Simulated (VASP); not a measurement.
A run of VASP 6.6.1:

File POSCAR:

```
Ti3Al
1.0
    2.9146305296      0.0000000000      0.0000000000
   -1.4573152648      2.5241440813      0.0000000000
    0.0000000000      0.0000000000      9.1831499982
Ti Al
3 1
Direct
    0.6666666667      0.3333333333      0.0000000000
    0.3333333333      0.6666666667      0.7504481160
    0.3333333333      0.6666666667      0.2495518840
    0.6666666667      0.3333333333      0.5000000000
```

Contents of INCAR.step1:

```
SYSTEM = Ti3Al
  PREC = Accurate
  ENCUT = 520
  ISMEAR = 0
  SIGMA = 0.1
  LREAL = .False.
  LASPH = .True.
  NELM = 80
  NBANDS = 28
  GGA = PE
  ALGO = Normal
  EDIFF = 1E-4
  LWAVE = .True.
  LCHARG = .False.
```

File INCAR.step2:

```
SYSTEM = Ti3Al
  PREC = Accurate
  ENCUT = 520
  EDIFF = 1E-7
  ISMEAR = 0
  SIGMA = 0.1
  LREAL = .False.
  LASPH = .True.
  NELM = 80
  ALGO = Normal
  ISIF = 2
  LWAVE = .False.
  LCHARG = .True.
  METAGGA = R2SCAN
  LMIXTAU = .True.
  LUSE_VDW = .True.
  IVDW_NL = 2
  BPARAM = 11.95
  CPARAM = 0.0093
  LELF = .True.
  LVHAR = .True.
  NBANDS = 28
  ISTART = 1
```

File KPOINTS:

```
regular mesh
0
Gamma
  18 18 6
  0 0 0
```

Potentials or basis: VASP PAW PBE potentials, release 64 (Ti_sv, Al).

Run with:

```bash
$ cat potpaw_PBE.64/Ti_sv/POTCAR potpaw_PBE.64/Al/POTCAR > POTCAR
$ cp INCAR.step1 INCAR
$ mpirun -np 1 vasp_std > vasp.out
$ cp INCAR.step2 INCAR
$ mpirun -np 1 vasp_std > vasp.out
```

Hardware: 1 thread of Intel(R) Xeon(R) Platinum 8375C CPU @ 2.90GHz (Ice Lake), on a shared host.

Question: Estimate the wall time of this run.

Answer: It took 26 min on 1 thread of Intel(R) Xeon(R) Platinum 8375C CPU @ 2.90GHz (Ice Lake), on a shared host, peak memory 0.51 GiB. Counts: k points 148.
